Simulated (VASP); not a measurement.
A run of VASP 6.6.1 is set up as follows.

Contents of INCAR:

```
ALGO = Normal
EDIFF = 1E-6
ENCUT = 400
GGA = PS
GGA_COMPAT = False
ISIF = 2
ISMEAR = 0
LASPH = True
LCHARG = False
LREAL = False
LWAVE = False
NBANDS = 48
NELM = 120
PREC = Accurate
SIGMA = 0.05
```

KPOINTS

```
k-points
0
Gamma
  2 2 2
```

POSCAR

```
Si
1.0
    0.0000000000      5.4300000000      5.4300000000
    5.4300000000      0.0000000000      5.4300000000
    5.4300000000      5.4300000000      0.0000000000
Si
17
Direct
    0.0034629834      0.0028068140     -0.0099661142
    0.1248765193      0.1243223757      0.1274673112
   -0.0065098527     -0.0068999079      0.5056965930
    0.1200847145      0.1196836096      0.6207163904
   -0.0025880295      0.4967545120      0.0115099448
    0.1291680479      0.6196302947      0.1291849908
   -0.0007875691      0.4880908840      0.5117612339
    0.1230295580      0.6158645488      0.6389326888
    0.4973061694     -0.0031566298      0.0115505525
    0.6202432781      0.1286217311      0.1291425414
    0.4885008287     -0.0011774401      0.5117617864
    0.6162658379      0.1225894107      0.6389833333
    0.5012050645      0.5006645488      0.0147439227
    0.6239284530      0.6233610497      0.1427032228
    0.4955520258      0.4951061694      0.5163234807
    0.6185906998      0.6182017495      0.6425901473
    0.8695188766      0.8691172192      0.3693118785
```

Potentials or basis: VASP PAW PBE potentials, release 64 (Si).

Command:

```sh
$ cat potpaw_PBE.64/Si/POTCAR > POTCAR
$ mpirun -np 1 vasp_std > vasp.out
```

Predict the largest force.

0.104 eV/Å.

What does it give for the pressure?

3.4 GPa.

Forces in eV/Å, atoms in the order of the input:
```
Si   0.026  0.025 -0.030
Si   0.007  0.007  0.003
Si   0.038  0.039  0.053
Si   0.040  0.041  0.015
Si  -0.009 -0.020 -0.008
Si  -0.004 -0.012 -0.019
Si  -0.011 -0.005 -0.002
Si  -0.001 -0.008  0.013
Si  -0.020 -0.009 -0.008
Si  -0.012 -0.004 -0.019
Si  -0.005 -0.011 -0.002
Si  -0.008 -0.001  0.013
Si  -0.030 -0.030 -0.019
Si  -0.037 -0.038 -0.014
Si  -0.025 -0.026  0.011
Si  -0.021 -0.020  0.005
Si   0.073  0.073  0.009
```

Caveat: the k points lie up to 0.50 Å⁻¹ apart; the PAW data sets were made with another functional, which shifts forces and pressure a little.

Cost: the PBEsol single point behind this (17 atoms in its input) took 86 s (wall time) on one MPI rank of Intel Xeon 8481C. The host was shared, so the time is rough.
